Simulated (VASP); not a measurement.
# H (Cmce) in VASP: single point with LDA

Aim: the single point of H with LDA.

All numbers are computed with VASP 6.6.1; they aren't measurements. Logs are shortened: lines on timing, memory, paths and dates and some standing lists are left out, and cuts for length are marked.

## 1. The cell of the first run

The structure is orthorhombic, space group Cmce (No. 64). The conventional cell has a = 5.273 Å, b = 5.159 Å, c = 4.142 Å, α = 90.00°, β = 90.00°, γ = 90.00°. H (site symmetry m) has 1 H at 0.74 Å within 1.0 Å.

## 2. Single point, LDA

File INCAR:

```
SYSTEM = H
ALGO     = Normal         ! electronic algorithm
EDIFF    = 1E-6           ! SCF threshold, eV
ENCUT    = 500            ! plane-wave cutoff, eV
GGA_COMPAT= .FALSE.      
ISIF     = 2              ! what is computed and relaxed
ISMEAR   = 0              ! smearing method
LASPH    = .TRUE.         ! aspherical terms in the spheres
LCHARG   = .FALSE.        ! write CHGCAR
LREAL    = .FALSE.        ! projectors in reciprocal space
LWAVE    = .FALSE.        ! write WAVECAR
NBANDS   = 10             ! bands
NELM     = 120            ! most SCF steps
PREC     = Accurate       ! precision mode
SIGMA    = 0.05           ! smearing width, eV
```

File KPOINTS:

```
k-points
0
G
  6 6 6
  0 0 0
```

File POSCAR:

```
H
1.0
    2.6365987868     -2.5797393409      0.0000000000
    2.6365987868      2.5797393409      0.0000000000
    0.0000000000      0.0000000000      4.1418180000
H
4
Direct
    0.9532956300      0.0467043700      0.0685088900
    0.4532956300      0.5467043700      0.4314911100
    0.5467043700      0.4532956300      0.5685088900
    0.0467043700      0.9532956300      0.9314911100
```

Potentials or basis: VASP PAW LDA potentials, release 64 (H).

Launch:

```sh
cat potpaw_LDA.64/H/POTCAR > POTCAR
mpirun -np 1 vasp_std > vasp.out
```

OUTCAR:

```text
SYSTEM = H
   EDIFF = 1E-6
   ENCUT = 500
   ISIF = 2
   ISMEAR = 0
   LASPH = .TRUE.
   LREAL = .FALSE.
   NELM = 120
   PREC = Accurate

 ion  position               nearest neighbor table
   1  0.953  0.047  0.069-   4 0.74
   2  0.453  0.547  0.431-   3 0.74
   3  0.547  0.453  0.569-   2 0.74
   4  0.047  0.953  0.931-   1 0.74

  LATTYP: Found a base centered orthorhombic cell.
 ALAT       =     5.1594786818
 B/A-ratio  =     1.0220407717
 C/A-ratio  =     0.8027590102

  Lattice vectors:

 A1 = (  -2.6365987868,  -2.5797393409,   0.0000000000)
 A2 = (   2.6365987868,  -2.5797393409,   0.0000000000)
 A3 = (   0.0000000000,   0.0000000000,   4.1418180000)

Analysis of symmetry for initial positions (statically):
=====================================================================
 Subroutine PRICEL returns:
 Original cell was already a primitive cell.

 Routine SETGRP: Setting up the symmetry group for a
 base centered orthorhombic supercell.

 Subroutine GETGRP returns: Found  8 space group operations
 (whereof  4 operations were pure point group operations)
 out of a pool of  8 trial point group operations.

The static configuration has the point symmetry C_2h.
 The point group associated with its full space group is D_2h.

Analysis of symmetry for dynamics (positions and initial velocities):
=====================================================================
 Subroutine PRICEL returns:
 Original cell was already a primitive cell.

 Routine SETGRP: Setting up the symmetry group for a
 base centered orthorhombic supercell.

 Subroutine GETGRP returns: Found  8 space group operations
 (whereof  4 operations were pure point group operations)
 out of a pool of  8 trial point group operations.

The dynamic configuration has the point symmetry C_2h.
 The point group associated with its full space group is D_2h.

 Subroutine INISYM returns: Found  8 space group operations
 (whereof  4 operations are pure point group operations),
 and found     1 'primitive' translations

----------------------------------------------------------------------------------------

                                     Primitive cell

  volume of cell :      56.3431

  direct lattice vectors                    reciprocal lattice vectors
     2.636598787 -2.579739341  0.000000000     0.189638258 -0.193818031  0.000000000
     2.636598787  2.579739341  0.000000000     0.189638258  0.193818031  0.000000000
     0.000000000  0.000000000  4.141818000     0.000000000  0.000000000  0.241439870

  length of vectors
[... 97 lines left out ...]
   NELECT =       4.0000    total number of electrons
   NUPDOWN=      -1.0000    fix difference up-down
   EMIN   =  10.00;   EMAX   =-10.00  energy-range for DOS
   EFERMI =   0.00;   METHOD = LEGACY
   ISMEAR =     0;   SIGMA  =   0.05  broadening in eV -4-tet -1-fermi 0-gaus
   EFERMI_NEDOS =   21; number of points for ismear=-14 and -15
   IALGO  =     38    algorithm
   IMIX   =      4    mixing-type and parameters
     AMIX     =   0.40;   BMIX     =  1.00
     AMIX_MAG =   1.60;   BMIX_MAG =  1.00
  volume/ion in A,a.u.               =      14.09        95.06
  Fermi-wavevector in a.u.,A,eV,Ry     =   0.677872  1.280993  6.252024  0.459511
  Thomas-Fermi vector in A             =   1.755609
   LORBIT       =      0    0 simple, 1 ext, 2 COOP (PROOUT), +10 PAW based schemes
   GGA     = CA    functional components
   LHFCALC =     F    Hartree Fock is set to
   AEXX    =    0.0000 exact exchange contribution
   IVDW    =     0    specifies the selected vdW correction
   LEPSILON=     F    determine dielectric tensor
   LRPA    =     F    only Hartree local field effects (RPA)
 non-spin polarized calculation
 Gauss-broadening in eV      SIGMA  =   0.05
  energy-cutoff  :      500.00
  volume of cell :       56.34
 maximum number of plane-waves:      1448
   NGX = 13   NGY = 13   NGZ = 15

 number of electron       4.0000002 magnetization

 Free energy of the ion-electron system (eV)
  ---------------------------------------------------
  ext. energy  EPLUGINS =         0.00000000
  ---------------------------------------------------
  free energy    TOTEN  =       -13.49965951 eV

  energy without entropy =      -13.49965951  energy(sigma->0) =      -13.49965951

 E-fermi :  -8.2438     XC(G=0):  -5.3936

 val. band max:       -8.4603064948   @ k =   0.0000   0.0000   0.0000
 cond. band min:       0.2299642157   @ k =   0.5000   0.0000   0.5000
 fundamental gap:      8.6902707105
 Fermi energy:        -8.2438072930

 k-point     1 :       0.0000    0.0000    0.0000
  band No.  band energies     occupation
      1     -10.3752      2.00000
      2      -8.4603      2.00000
      3       2.5075      0.00000
      4       3.6706      0.00000
      5       4.2336      0.00000
      6       6.1741      0.00000
      7       6.3556      0.00000
      8       7.7558      0.00000
      9      10.1855      0.00000
     10      10.9744      0.00000
[... 287 lines left out ...]
 k-point    24 :       0.5000    0.3333    0.1667
  band No.  band energies     occupation
      1      -9.1058      2.00000
      2      -8.9723      2.00000
      3       0.9276      0.00000
      4       1.7228      0.00000
      5       3.7026      0.00000
      6       4.8981      0.00000
      7       7.1653      0.00000
      8       8.3011      0.00000
      9       8.7274      0.00000
     10       9.1629      0.00000

 [... further k-points ...]

------------------------ aborting loop because EDIFF is reached ----------------------------------------

  FORCE on cell =-STRESS in cart. coord.  units (eV):
  Direction    XX          YY          ZZ          XY          YZ          ZX
  --------------------------------------------------------------------------------------
  -------------------------------------------------------------------------------------
  Total       -0.2580007      0.2404198      0.4779460      0.0000000      0.0000000      0.0000000
  in kB       -7.3365269      6.8365974     13.5909097      0.0000000      0.0000000      0.0000000
  external PRESSURE =       4.3636600 kB  Pullay stress =       0.0000000 kB

 VOLUME and BASIS-vectors are now :
 -----------------------------------------------------------------------------
  energy-cutoff  :      500.00
  volume of cell :       56.34
      direct lattice vectors                 reciprocal lattice vectors
     2.636598787 -2.579739341  0.000000000     0.189638258 -0.193818031  0.000000000
     2.636598787  2.579739341  0.000000000     0.189638258  0.193818031  0.000000000
     0.000000000  0.000000000  4.141818000     0.000000000  0.000000000  0.241439870

 POSITION                                       TOTAL-FORCE (eV/Angst)
 -----------------------------------------------------------------------------------
      2.63660     -2.33877      0.28375         0.000000      0.561414      0.660990
      2.63660      0.24097      1.78716         0.000000      0.561414     -0.660990
      2.63660     -0.24097      2.35466         0.000000     -0.561414      0.660990
      2.63660      2.33877      3.85807         0.000000     -0.561414     -0.660990
 -----------------------------------------------------------------------------------
    total drift:                                0.000000     -0.000000     -0.000000

  FREE ENERGIE OF THE ION-ELECTRON SYSTEM (eV)
  ---------------------------------------------------
  free  energy   TOTEN  =       -13.4996595094 eV

  energy  without entropy=      -13.4996595094  energy(sigma->0) =      -13.49965951
```

stdout:

```text
POSCAR found type information on POSCAR H
 POSCAR found :  1 types and       4 ions
 scaLAPACK will be used
 LDA part: xc-table for (Slater(with rela. corr.)+CA(PZ))
 , standard interpolation
 POSCAR, INCAR and KPOINTS ok, starting setup
 FFT: planning ... GRIDC
 FFT: planning ... GRID_SOFT
 FFT: planning ... GRID
 WAVECAR not read
 entering main loop
```

It took 13 s on 1 thread of Intel Xeon 8481C, shared host; peak memory 0.14 GiB.

Results:

```
Free energy            : -13.4997 eV
Pressure               : 0.4 GPa
Largest force          : 0.867 eV/Å
Band gap on the k mesh : 8.69 eV (least direct gap 9.34 eV)
```

Forces on the atoms (eV/Å):
```
H    0.000  0.561  0.661
H    0.000  0.561 -0.661
H    0.000 -0.561  0.661
H    0.000 -0.561 -0.661
```

Levels at points of the mesh, in eV from the valence-band top:
```tsv
k point	band 1	band 2	band 3	band 4	band 5	band 6	band 7
(0.00, 0.00, 0.00)	-1.91	0.00	10.97	12.13	12.69	14.63	14.82
(0.50, 0.00, 0.00)	-0.81	-0.81	10.29	10.29	13.47	13.47	16.69
(0.50, 0.50, 0.00)	-0.63	-0.45	9.02	9.77	13.86	14.79	15.03
(0.00, 0.00, 0.50)	-0.96	-0.96	10.00	10.00	15.14	15.14	16.72
(0.50, 0.00, 0.50)	-0.65	-0.65	8.69	8.69	15.27	15.27	16.59
(0.50, 0.50, 0.50)	-0.42	-0.42	10.51	10.51	11.94	11.94	12.10
```
